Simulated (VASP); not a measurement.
A run of VASP 6.6.1 is set up as follows.

The input POSCAR:

```
Al
1.0
    0.0000000000      1.9978912396      1.9978912396
    1.9978912396      0.0000000000      1.9978912396
    1.9978912396      1.9978912396      0.0000000000
Al
1
Direct
    0.0000000000      0.0000000000      0.0000000000
```

Contents of INCAR.step1:

```
PREC     = Accurate       # precision mode
ENCUT    = 550            # plane-wave cutoff, eV
ISMEAR   = 0              # smearing method
SIGMA    = 0.1            # smearing width, eV
LREAL    = F              # projectors in reciprocal space
LASPH    = T              # aspherical terms in the spheres
NELM     = 120            # most SCF steps
NBANDS   = 8              # bands
GGA      = PE             # functional
ALGO     = Normal         # electronic algorithm
EDIFF    = 1E-5           # SCF threshold, eV
LWAVE    = T              # write WAVECAR
LCHARG   = F              # write CHGCAR
GGA_COMPAT= F
```

File INCAR.step2:

```
PREC     = Accurate       # precision mode
ENCUT    = 550            # plane-wave cutoff, eV
EDIFF    = 1E-6           # SCF threshold, eV
ISMEAR   = 0              # smearing method
SIGMA    = 0.1            # smearing width, eV
LREAL    = F              # projectors in reciprocal space
LASPH    = T              # aspherical terms in the spheres
NELM     = 120            # most SCF steps
ALGO     = Normal         # electronic algorithm
ISIF     = 2              # what is computed and relaxed
LWAVE    = F              # write WAVECAR
LCHARG   = F              # write CHGCAR
METAGGA  = R2SCAN         # meta-GGA
LMIXTAU  = T            
NBANDS   = 8              # bands
ISTART   = 1            
GGA_COMPAT= F
```

File KPOINTS:

```
regular mesh
0
Gamma
  11 11 11
```

Potentials or basis: VASP PAW PBE potentials, release 64 (Al).

The run is started by

```console
$ cat potpaw_PBE.64/Al/POTCAR > POTCAR
$ cp INCAR.step1 INCAR
$ mpirun -np 1 vasp_std > vasp.out
$ cp INCAR.step2 INCAR
$ mpirun -np 1 vasp_std > vasp.out
```

(1) Estimate the band gap on the k mesh.

(2) Predict the pressure.

Answers

(1) zero (an odd number of electrons rules out a gap without spin polarisation).

(2) -0.3 GPa.

Caveat: the PAW data sets were made with another functional, which shifts forces and pressure a little.

Run time: the r2SCAN single point behind this took 22 s of wall time on one MPI rank of Intel Xeon (Emerald Rapids). The host was shared with other jobs.
